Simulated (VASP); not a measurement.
Wanted: the native input for a VASP 6.6.1 run.

* Task: single point
* Functional: PBE
* Potentials or basis: VASP PAW PBE potentials, release 64 (Ge_d, Te, O)
* Cutoff: 600 eV
* k mesh: 3 × 3 × 3
* Occupations: gaussian, width 0.15 eV
* Spin: no spin polarisation
* Dipole correction: no
* Further INCAR settings: ALGO = Normal; EDIFF = 1e-06; NBANDS = 38

The structure of Ge2TeO4 lies in POSCAR:

```
Ge2TeO4
1.0
   -2.8079179394      2.8079179394      3.9549586808
    2.8079179394     -2.8079179394      3.9549586808
    2.8079179394      2.8079179394     -3.9549586808
Ge Te O
2 1 4
Direct
    0.0000000000      0.0000000000      0.0000000000
    0.2500000000      0.7500000000      0.5000000000
    0.5000000000      0.5000000000      0.0000000000
    0.2245679339      0.8689241359      0.8513091596
    0.1310758641      0.9823850237      0.3556437979
    0.6267412257      0.7754320661      0.6443562021
    0.0176149763      0.3732587743      0.1486908404
```

One way to write it, as run:

INCAR

```
SYSTEM = Ge2TeO4
  PREC = Accurate
  ENCUT = 600
  EDIFF = 1E-6
  ISMEAR = 0
  SIGMA = 0.15
  LREAL = .False.
  LASPH = .True.
  NELM = 120
  ALGO = Normal
  ISIF = 2
  LWAVE = .False.
  LCHARG = .False.
  GGA = PE
  NBANDS = 38
  GGA_COMPAT = .False.
```

KPOINTS

```
regular mesh
0
Gamma
  3 3 3
  0 0 0
```

Potentials or basis: VASP PAW PBE potentials, release 64 (Ge_d, Te, O).

Run with:

```console
$ cat potpaw_PBE.64/Ge_d/POTCAR potpaw_PBE.64/Te/POTCAR potpaw_PBE.64/O/POTCAR > POTCAR
$ mpirun -np 1 vasp_std > vasp.out
```

Results of the run:

```yaml
Pressure: 0.3 GPa
Largest_force: 0.057 eV/Å
Band_gap_on_the_k_mesh: zero (filled and empty bands touch)
```

Caveat: the k points lie up to 0.46 Å⁻¹ apart; spin-orbit coupling is left out, which moves the levels of the heavy elements.

Run time: 60 s on 1 thread of Intel Xeon 8481C, on a shared host, peak memory 0.33 GiB.
